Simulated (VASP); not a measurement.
Runs of VASP 6.6.1 on TiAl. The structure is that of space group P4/mmm (No. 123), or close to it. The cells are those of the table. 

| task | cell | k mesh | cutoff (eV) | gap on the mesh (eV) | pressure (GPa) |
| --- | --- | --- | --- | --- | --- |
| relaxation of cell and atoms | relaxed to 40 GPa from a = 2.606, b = 2.606, c = 3.767 Å, 2 atoms | 16 × 16 × 12 | 600 | none | 40.0 |
| single point | a = 2.605, b = 2.605, c = 3.732 Å, 2 atoms | 16 × 16 × 12 | 520 | none | 40.0 |
| single point | a = 2.677, b = 2.677, c = 3.869 Å, 2 atoms | 14 × 14 × 10 | 520 | none | (b) |
| single point | a = 2.728, b = 2.728, c = 3.944 Å, 2 atoms | 14 × 14 × 10 | 520 | none | (a) |
| single point | a = 2.810, b = 2.810, c = 4.064 Å, 2 atoms | 14 × 14 × 10 | 520 | none | -1.9 |
| relaxation of cell and atoms | relaxed to 20 GPa from a = 2.675, b = 2.675, c = 3.867 Å, 2 atoms | 14 × 14 × 10 | 600 | none | 20.0 |
| single point | a = 2.759, b = 2.759, c = 3.989 Å, 2 atoms | 14 × 14 × 10 | 520 | none | 5.0 |
| single point | a = 2.779, b = 2.779, c = 4.019 Å, 2 atoms | 14 × 14 × 10 | 520 | none | 1.6 |

Alike in all rows: level PBEsol; potentials or basis VASP PAW PBE potentials, release 64 (Ti_sv, Al); no spin polarisation; smearing gaussian 0.1 eV.

Problem. Estimate the missing entries.

Solution. (a) 10.0; (b) 20.1.

Caveats: the PAW data sets were made with another functional, which shifts forces and pressure a little; the cell stands under pressure (at least some runs); the cell is relaxed towards a set pressure, so the run minimises the enthalpy, not the energy (at least some runs).

A gap of «none» marks levels without a gap at the run's occupations.

Wall time of the runs with 2 atoms in the input: PBEsol single point (6 runs), 25 to 92 s each; PBEsol cell relaxation (2 runs), 2.7 to 7.7 min each. They ran on one MPI rank of AMD EPYC 9R45 (Zen 5). Launch command: `mpirun -np 1 vasp_std > vasp.out`. The times give a sense of scale, and aren't a controlled comparison. The hosts were shared with other jobs.
